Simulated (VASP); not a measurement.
# Fe (P6_3/mmc) in VASP: further runs

The runs below take Fe through single point, relaxation of cell and atoms, with PBEsol.

Everything below comes from runs of VASP 6.6.1. Logs are shortened: lines on timing, memory, paths and dates and some standing lists are left out, and cuts for length are marked.

## Step 1: The cell of the first run

It takes space group P6_3/mmc (No. 194, hexagonal). The conventional cell has a = 3.221 Å, b = 3.221 Å, c = 5.315 Å, α = 90.00°, β = 90.00°, γ = 120.00°. Within 2.6 Å of Fe (site symmetry 3m) lie 4 Fe at 1.97 to 1.99 Å.

## Step 2: Single point, PBEsol, collinear spin, ferromagnetic start

File INCAR:

```
  ALGO = Normal
  EDIFF = 1E-6
  ENCUT = 520
  GGA = PS
  ISIF = 2
  ISMEAR = 0
  ISPIN = 2
  LASPH = T
  LCHARG = T
  LELF = T
  LMAXMIX = 4
  LORBIT = 11
  LREAL = F
  LVHAR = T
  LWAVE = F
  MAGMOM = 4 4 4 4
  NBANDS = 28
  NELM = 150
  PREC = Accurate
  SIGMA = 0.1
```

File KPOINTS:

```
k-points
0
Gamma
  6 6 4
```

File POSCAR:

```
Fe
1.0
    3.2209691390      0.0000000000      0.0000000000
   -1.6104845695      2.7894410992      0.0000000000
    0.0000000000      0.0000000000      5.3145990793
Fe
4
Direct
    0.3333333333      0.6666666667      0.4375000000
    0.6666666667      0.3333333333      0.9375000000
    0.6666666667      0.3333333333      0.5625000000
    0.3333333333      0.6666666667      0.0625000000
```

Potentials or basis: VASP PAW PBE potentials, release 64 (Fe).

Started as:

```sh
$ cat potpaw_PBE.64/Fe/POTCAR > POTCAR
$ mpirun -np 1 vasp_std > vasp.out
```

OUTCAR:

```text
EDIFF = 1E-6
   ENCUT = 520
   GGA = PS
   ISIF = 2
   ISMEAR = 0
   ISPIN = 2
   LASPH = T
   LORBIT = 11
   LREAL = F
   NELM = 150
   PREC = Accurate

 ion  position               nearest neighbor table
   1  0.333  0.667  0.438-   3 1.97   3 1.97   3 1.97   4 1.99
   2  0.667  0.333  0.938-   4 1.97   4 1.97   4 1.97   3 1.99
   3  0.667  0.333  0.562-   1 1.97   1 1.97   1 1.97   2 1.99
   4  0.333  0.667  0.062-   2 1.97   2 1.97   2 1.97   1 1.99

  LATTYP: Found a hexagonal cell.
 ALAT       =     3.2209691390
 C/A-ratio  =     1.6500000000

  Lattice vectors:

 A1 = (   3.2209691390,   0.0000000000,   0.0000000000)
 A2 = (  -1.6104845695,   2.7894410992,   0.0000000000)
 A3 = (   0.0000000000,   0.0000000000,   5.3145990793)

Analysis of symmetry for initial positions (statically):
=====================================================================
 Subroutine PRICEL returns:
 Original cell was already a primitive cell.

 Routine SETGRP: Setting up the symmetry group for a
 hexagonal supercell.

 Subroutine GETGRP returns: Found 24 space group operations
 (whereof 12 operations were pure point group operations)
 out of a pool of 24 trial point group operations.

The static configuration has the point symmetry D_3d.
 The point group associated with its full space group is D_6h.

Analysis of symmetry for dynamics (positions and initial velocities):
=====================================================================
 Subroutine PRICEL returns:
 Original cell was already a primitive cell.

 Routine SETGRP: Setting up the symmetry group for a
 hexagonal supercell.

 Subroutine GETGRP returns: Found 24 space group operations
 (whereof 12 operations were pure point group operations)
 out of a pool of 24 trial point group operations.

The dynamic configuration has the point symmetry D_3d.
 The point group associated with its full space group is D_6h.

Analysis of structural, dynamic, and magnetic symmetry:
=====================================================================
 Subroutine PRICEL returns:
 Original cell was already a primitive cell.

 Routine SETGRP: Setting up the symmetry group for a
 hexagonal supercell.

 Subroutine GETGRP returns: Found 24 space group operations
 (whereof 12 operations were pure point group operations)
 out of a pool of 24 trial point group operations.

[... 125 lines left out ...]
   LORBIT       =     11    0 simple, 1 ext, 2 COOP (PROOUT), +10 PAW based schemes
   GGA     = PS    functional components
   LHFCALC =     F    Hartree Fock is set to
   AEXX    =    0.0000 exact exchange contribution
   IVDW    =     0    specifies the selected vdW correction
   LEPSILON=     F    determine dielectric tensor
   LRPA    =     F    only Hartree local field effects (RPA)
 spin polarized calculation
 Gauss-broadening in eV      SIGMA  =   0.10
  energy-cutoff  :      520.00
  volume of cell :       47.75
 maximum number of plane-waves:      1308
 NGX is ok and might be reduce to    24
   NGX = 11   NGY = 11   NGZ = 19

 number of electron      32.0000040 magnetization       0.3649644

 number of electron      32.0000040 magnetization      -0.0000375

 Free energy of the ion-electron system (eV)
  ---------------------------------------------------
  ext. energy  EPLUGINS =         0.00000000
  ---------------------------------------------------
  free energy    TOTEN  =       -30.00042288 eV

  energy without entropy =      -29.98457146  energy(sigma->0) =      -29.99249717

 E-fermi :   5.2410     XC(G=0): -12.7020

 val. band max:        5.1680407538   @ k =   0.3333   0.0000   0.0000
 cond. band min:       5.2839611719   @ k =   0.1667   0.0000   0.2500
 fundamental gap:      0.1159204181
 Fermi energy:         5.2410097379

 spin component 1

 k-point     1 :       0.0000    0.0000    0.0000
  band No.  band energies     occupation
      1      -2.4421      1.00000
      2       1.1374      1.00000
      3       1.1374      1.00000
      4       1.3620      1.00000
      5       1.5926      1.00000
      6       1.7119      1.00000
[... 640 lines left out ...]
     27      16.0015      0.00000
     28      16.0015      0.00000
 Fermi energy:         5.2410097379

 spin component 2

 k-point     1 :       0.0000    0.0000    0.0000
  band No.  band energies     occupation
      1      -2.4422      1.00000
      2       1.1375      1.00000
      3       1.1375      1.00000
      4       1.3619      1.00000
      5       1.5925      1.00000
      6       1.7119      1.00000
[... 640 lines left out ...]
     27      16.0015      0.00000
     28      16.0015      0.00000

------------------------ aborting loop because EDIFF is reached ----------------------------------------

  FORCE on cell =-STRESS in cart. coord.  units (eV):
  Direction    XX          YY          ZZ          XY          YZ          ZX
  --------------------------------------------------------------------------------------
  -------------------------------------------------------------------------------------
  Total        9.4220876      9.4220876      9.4753234     -0.0000000     -0.0000000      0.0000000
  in kB      316.1429159    316.1429159    317.9291567     -0.0000000     -0.0000000      0.0000000
  external PRESSURE =     316.7383295 kB  Pullay stress =       0.0000000 kB

 VOLUME and BASIS-vectors are now :
 -----------------------------------------------------------------------------
  energy-cutoff  :      520.00
  volume of cell :       47.75
      direct lattice vectors                 reciprocal lattice vectors
     3.220969139  0.000000000  0.000000000     0.310465564  0.179247377  0.000000000
    -1.610484570  2.789441099  0.000000000     0.000000000  0.358494754  0.000000000
     0.000000000  0.000000000  5.314599079     0.000000000  0.000000000  0.188160948

 POSITION                                       TOTAL-FORCE (eV/Angst)
 -----------------------------------------------------------------------------------
     -0.00000      1.85963      2.32514         0.000000     -0.000000      0.123812
      1.61048      0.92981      4.98244        -0.000000      0.000000      0.123812
      1.61048      0.92981      2.98946        -0.000000      0.000000     -0.123812
     -0.00000      1.85963      0.33216         0.000000      0.000000     -0.123812
 -----------------------------------------------------------------------------------
    total drift:                                0.000000     -0.000000     -0.000000

  FREE ENERGIE OF THE ION-ELECTRON SYSTEM (eV)
  ---------------------------------------------------
  free  energy   TOTEN  =       -30.0004228820 eV

  energy  without entropy=      -29.9845714650  energy(sigma->0) =      -29.99249717

 total charge

# of ion       s       p       d       tot
------------------------------------------
    1        0.659   0.566   6.681   7.906
    2        0.659   0.566   6.681   7.906
    3        0.659   0.566   6.681   7.906
    4        0.659   0.566   6.681   7.906
--------------------------------------------------
tot          2.637   2.264  26.723  31.624

 magnetization (x)

# of ion       s       p       d       tot
------------------------------------------
    1        0.000  -0.000   0.000   0.000
    2        0.000  -0.000   0.000   0.000
    3        0.000  -0.000   0.000   0.000
    4        0.000  -0.000   0.000   0.000
--------------------------------------------------
tot          0.000  -0.000   0.000   0.000
```

OSZICAR:

```text
N       E                     dE             d eps       ncg     rms          rms(c)
DAV:   1     0.249177020678E+03    0.24918E+03   -0.14466E+04  2368   0.153E+03
DAV:   2    -0.111906889777E+02   -0.26037E+03   -0.24156E+03  2352   0.303E+02
DAV:   3    -0.247525288292E+02   -0.13562E+02   -0.12684E+02  2532   0.999E+01
DAV:   4    -0.249381333558E+02   -0.18560E+00   -0.18529E+00  2596   0.125E+01
DAV:   5    -0.249402021894E+02   -0.20688E-02   -0.20688E-02  2560   0.117E+00    0.333E+01
DAV:   6    -0.284481206771E+02   -0.35079E+01   -0.10733E+01  2580   0.438E+01    0.724E+00
DAV:   7    -0.298919274996E+02   -0.14438E+01   -0.76359E-01  2580   0.119E+01    0.522E+00
DAV:   8    -0.300092251676E+02   -0.11730E+00   -0.59460E-02  2876   0.270E+00    0.140E+00
DAV:   9    -0.300034386764E+02    0.57865E-02   -0.62691E-03  3120   0.839E-01    0.524E-01
DAV:  10    -0.300004903507E+02    0.29483E-02   -0.25530E-03  2568   0.557E-01    0.248E-01
DAV:  11    -0.300004088583E+02    0.81492E-04   -0.36597E-04  2860   0.318E-01    0.611E-02
DAV:  12    -0.300004226053E+02   -0.13747E-04   -0.57620E-05  2812   0.830E-02    0.228E-02
DAV:  13    -0.300004238190E+02   -0.12137E-05   -0.35324E-06  2480   0.193E-02    0.707E-03
DAV:  14    -0.300004228820E+02    0.93696E-06   -0.41041E-07  1288   0.780E-03
   1 F= -.30000423E+02 E0= -.29992497E+02  d E =-.158514E-01  mag=     0.0003
```

Wall time 26 s (1 thread of Intel Xeon 6975P-C (Granite Rapids), shared host); peak memory 0.19 GiB.

What came out:

| Property | Result |
| --- | --- |
| Free energy | -30.0004 eV |
| Pressure | 31.7 GPa |
| Largest force | 0.124 eV/Å |
| Band gap on the k mesh | zero (filled and empty bands overlap) |
| Net moment | 0.00 μB per cell |
| Valence electrons inside the program's atomic spheres | Fe 7.91 |

Forces in eV/Å, atoms in the order of the input:
```
Fe   0.000  0.000  0.124
Fe   0.000  0.000  0.124
Fe   0.000  0.000 -0.124
Fe   0.000  0.000 -0.124
```

Levels at points of the mesh, in eV from the Fermi level:
Spin up:
```
           k point  band 12  band 13  band 14  band 15  band 16  band 17  band 18  band 19  band 20  band 21
(0.00, 0.00, 0.00)    -2.57    -1.30    -0.76    -0.76    -0.48     0.10     0.10     1.35     1.35     1.70
(0.50, 0.00, 0.00)    -1.69    -1.07    -1.05    -0.86     0.18     0.25     0.93     1.65     1.79     1.96
(0.00, 0.00, 0.50)    -2.77    -1.56    -1.56    -0.18    -0.18    -0.18    -0.18     1.50     1.50     1.50
(0.50, 0.00, 0.50)    -2.40    -1.35    -1.35    -0.12    -0.12     1.04     1.04     1.31     1.31     1.54
```
Spin down:
```csv
k point,band 13,band 14,band 15,band 16,band 17,band 18,band 19,band 20
"(0.00, 0.00, 0.00)",-1.30,-0.76,-0.76,-0.48,0.10,0.10,1.35,1.35
"(0.50, 0.00, 0.00)",-1.07,-1.05,-0.86,0.18,0.25,0.93,1.65,1.79
"(0.00, 0.00, 0.50)",-1.56,-1.56,-0.18,-0.18,-0.18,-0.18,1.50,1.50
"(0.50, 0.00, 0.50)",-1.35,-1.35,-0.12,-0.12,1.04,1.04,1.31,1.31
```

Caveat: the k points lie up to 0.38 Å⁻¹ apart; the starting moments collapsed, and a magnetic state may lie lower; the PAW data sets were made with another functional, which shifts forces and pressure a little.

## Step 3: Single point, PBEsol

This run uses another cell than the first one, of 13.39 Å³/atom, 1.122 times its volume.

File INCAR:

```
SYSTEM = Fe
ALGO = Fast
EDIFF = 1E-7
ENCUT = 520
GGA = PS
ISIF = 2
ISMEAR = 0
LASPH = .TRUE.
LCHARG = .FALSE.
LREAL = .FALSE.
LWAVE = .FALSE.
NBANDS = 24
NELM = 100
PREC = Accurate
SIGMA = 0.1
```

File KPOINTS:

```
k-points
0
G
  15 15 10
  0 0 0
```

File POSCAR:

```
Fe
1.0
    3.5982720039      0.0000000000      0.0000000000
   -1.7991360020      3.1161949651      0.0000000000
    0.0000000000      0.0000000000      4.7772563516
Fe
4
Direct
    0.3333333333      0.6666666667      0.4657913554
    0.6666666667      0.3333333333      0.9657913554
    0.6666666667      0.3333333333      0.5342086446
    0.3333333333      0.6666666667      0.0342086446
```

Potentials or basis: VASP PAW PBE potentials, release 64 (Fe).

Started as:

```sh
$ cat potpaw_PBE.64/Fe/POTCAR > POTCAR
$ mpirun -np 1 vasp_std > vasp.out
```

OUTCAR:

```text
SYSTEM = Fe
   EDIFF = 1E-7
   ENCUT = 520
   GGA = PS
   ISIF = 2
   ISMEAR = 0
   LASPH = .TRUE.
   LREAL = .FALSE.
   NELM = 100
   PREC = Accurate

 ion  position               nearest neighbor table
   1  0.333  0.667  0.466-   4 2.06   3 2.10   3 2.10   3 2.10   4 2.72
   2  0.667  0.333  0.966-   3 2.06   4 2.10   4 2.10   4 2.10   3 2.72
   3  0.667  0.333  0.534-   2 2.06   1 2.10   1 2.10   1 2.10   2 2.72
   4  0.333  0.667  0.034-   1 2.06   2 2.10   2 2.10   2 2.10   1 2.72

  LATTYP: Found a hexagonal cell.
 ALAT       =     3.5982720039
 C/A-ratio  =     1.3276529252

  Lattice vectors:

 A1 = (   3.5982720039,   0.0000000000,   0.0000000000)
 A2 = (  -1.7991360020,   3.1161949651,   0.0000000000)
 A3 = (   0.0000000000,   0.0000000000,   4.7772563516)

Analysis of symmetry for initial positions (statically):
=====================================================================
 Subroutine PRICEL returns:
 Original cell was already a primitive cell.

 Routine SETGRP: Setting up the symmetry group for a
 hexagonal supercell.

 Subroutine GETGRP returns: Found 24 space group operations
 (whereof 12 operations were pure point group operations)
 out of a pool of 24 trial point group operations.

The static configuration has the point symmetry D_3d.
 The point group associated with its full space group is D_6h.

Analysis of symmetry for dynamics (positions and initial velocities):
=====================================================================
 Subroutine PRICEL returns:
 Original cell was already a primitive cell.

 Routine SETGRP: Setting up the symmetry group for a
 hexagonal supercell.

 Subroutine GETGRP returns: Found 24 space group operations
 (whereof 12 operations were pure point group operations)
 out of a pool of 24 trial point group operations.

The dynamic configuration has the point symmetry D_3d.
[... 121 lines left out ...]
   IALGO  =     68    algorithm
   IMIX   =      4    mixing-type and parameters
     AMIX     =   0.40;   BMIX     =  1.00
     AMIX_MAG =   1.60;   BMIX_MAG =  1.00
  volume/ion in A,a.u.               =      13.39        90.37
  Fermi-wavevector in a.u.,A,eV,Ry     =   1.378772  2.605501 25.864840  1.901012
  Thomas-Fermi vector in A             =   2.503803
   LORBIT       =      0    0 simple, 1 ext, 2 COOP (PROOUT), +10 PAW based schemes
   GGA     = PS    functional components
   LHFCALC =     F    Hartree Fock is set to
   AEXX    =    0.0000 exact exchange contribution
   IVDW    =     0    specifies the selected vdW correction
   LEPSILON=     F    determine dielectric tensor
   LRPA    =     F    only Hartree local field effects (RPA)
 non-spin polarized calculation
 RMM-DIIS sequential band-by-band and
 Gauss-broadening in eV      SIGMA  =   0.10
  energy-cutoff  :      520.00
  volume of cell :       53.57
 maximum number of plane-waves:      1470
 NGX is ok and might be reduce to    28
   NGX = 13   NGY = 13   NGZ = 17

 number of electron      31.9999971 magnetization

 Free energy of the ion-electron system (eV)
  ---------------------------------------------------
  ext. energy  EPLUGINS =         0.00000000
  ---------------------------------------------------
  free energy    TOTEN  =       -30.95840466 eV

  energy without entropy =      -30.92923388  energy(sigma->0) =      -30.94381927

 E-fermi :   4.2035     XC(G=0): -12.0943

 val. band max:        4.2023410293   @ k =   0.3333   0.0000   0.3000
 cond. band min:       4.2064402844   @ k =   0.4000   0.2000   0.5000
 fundamental gap:      0.0040992551
 Fermi energy:         4.2035242320

 k-point     1 :       0.0000    0.0000    0.0000
  band No.  band energies     occupation
      1      -3.0743      2.00000
      2       0.5466      2.00000
      3       0.5531      2.00000
      4       0.5531      2.00000
      5       1.0072      2.00000
      6       1.5102      2.00000
[... 637 lines left out ...]
     23       6.0896      0.00000
     24       8.9821      0.00000

 [... further k-points ...]

------------------------ aborting loop because EDIFF is reached ----------------------------------------

  FORCE on cell =-STRESS in cart. coord.  units (eV):
  Direction    XX          YY          ZZ          XY          YZ          ZX
  --------------------------------------------------------------------------------------
  -------------------------------------------------------------------------------------
  Total       -0.5469431     -0.5469431     -0.4113059      0.0000000     -0.0000000      0.0000000
  in kB      -16.3589560    -16.3589560    -12.3020759      0.0000000     -0.0000000      0.0000000
  external PRESSURE =     -15.0066626 kB  Pullay stress =       0.0000000 kB

 VOLUME and BASIS-vectors are now :
 -----------------------------------------------------------------------------
  energy-cutoff  :      520.00
  volume of cell :       53.57
      direct lattice vectors                 reciprocal lattice vectors
     3.598272004  0.000000000  0.000000000     0.277911175  0.160452092  0.000000000
    -1.799136002  3.116194965  0.000000000     0.000000000  0.320904183  0.000000000
     0.000000000  0.000000000  4.777256352     0.000000000  0.000000000  0.209325170

 POSITION                                       TOTAL-FORCE (eV/Angst)
 -----------------------------------------------------------------------------------
     -0.00000      2.07746      2.22520        -0.000000      0.000000     -0.028585
      1.79914      1.03873      4.61383         0.000000      0.000000     -0.028585
      1.79914      1.03873      2.55205         0.000000     -0.000000      0.028585
     -0.00000      2.07746      0.16342        -0.000000      0.000000      0.028585
 -----------------------------------------------------------------------------------
    total drift:                                0.000000     -0.000000      0.000000

  FREE ENERGIE OF THE ION-ELECTRON SYSTEM (eV)
  ---------------------------------------------------
  free  energy   TOTEN  =       -30.9584046631 eV

  energy  without entropy=      -30.9292338762  energy(sigma->0) =      -30.94381927
```

Run time: 3.1 min. Hardware: 1 thread of Intel Xeon 6975P-C (Granite Rapids), shared host; peak memory 0.28 GiB.

What came out:

- Free energy: -30.9584 eV
- Pressure: -1.5 GPa
- Largest force: 0.029 eV/Å
- Band gap on the k mesh: zero (band 16 reaches 4.72 eV, above the bottom of band 17 at 3.08 eV)

Forces in eV/Å, atoms in the order of the input:
```
Fe   0.000  0.000 -0.029
Fe   0.000  0.000 -0.029
Fe   0.000  0.000  0.029
Fe   0.000  0.000  0.029
```

Levels at points of the mesh, in eV from the Fermi level:
```csv
k point,band 13,band 14,band 15,band 16,band 17,band 18,band 19,band 20
"(0.00, 0.00, 0.00)",-1.59,-1.59,-0.74,-0.74,-0.60,0.08,0.08,1.05
"(0.00, 0.00, 0.50)",-1.29,-1.29,-1.29,-1.29,-0.55,-0.55,0.59,0.59
```

Caveat: the PAW data sets were made with another functional, which shifts forces and pressure a little; the run has no spin polarisation.

(Part 1 of 2 ends here.)
